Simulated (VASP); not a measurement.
# CdSe: single point with HSE06

CdSe:

```xyz
4
Lattice="4.3481 0.0000 0.0000 -2.1741 3.7656 0.0000 0.0000 0.0000 7.0845" Properties=species:S:1:pos:R:3 pbc="T T T"
Cd    0.0000    2.5104   -0.0038
Cd    2.1741    1.2552    3.5385
Se    0.0000    2.5104    2.6605
Se    2.1741    1.2552    6.2027
```

```yaml
Program: VASP 6.6.1
Task: single point
Functional: HSE06
Potentials_or_basis: VASP PAW PBE potentials, release 64 (Cd, Se)
Cutoff: 520 eV
k_mesh: 6 × 6 × 2
Occupations: fermi-dirac, width 0.02 eV
Spin: no spin polarisation
Dipole_correction: no
Grid_for_exact_exchange_PRECFOCK: Normal
Further_INCAR_settings: ALGO = Normal; EDIFF = 1e-06; NBANDS = 26
Share_of_exact_exchange: 0.25
Screening_parameter: 0.2079 1/Å
```

* Pressure: 0.2 GPa
* Band gap on the k mesh: 1.54 eV

Levels at points of the mesh, in eV from the valence-band top:
| k point | band 15 | band 16 | band 17 | band 18 | band 19 | band 20 | band 21 | band 22 |
| --- | --- | --- | --- | --- | --- | --- | --- | --- |
| (0.00, 0.00, 0.00) | -0.78 | -0.04 | 0.00 | 0.00 | 1.54 | 3.13 | 6.89 | 6.89 |
| (0.50, 0.00, 0.00) | -2.70 | -1.88 | -1.33 | -0.77 | 4.17 | 4.25 | 5.66 | 7.20 |
| (0.00, 0.00, 0.50) | -0.41 | -0.41 | -0.41 | -0.41 | 3.28 | 3.28 | 6.83 | 6.83 |
| (0.50, 0.00, 0.50) | -1.37 | -1.37 | -1.37 | -1.37 | 3.86 | 3.86 | 5.81 | 5.81 |

Run time: 32 min on 4 MPI ranks on Intel(R) Xeon(R) Platinum 8488C (Sapphire Rapids) (shared host), peak memory 0.39 GiB a rank.

Caveat: the k points lie up to 0.44 Å⁻¹ apart; the PAW data sets were made with another functional, which shifts forces and pressure a little.
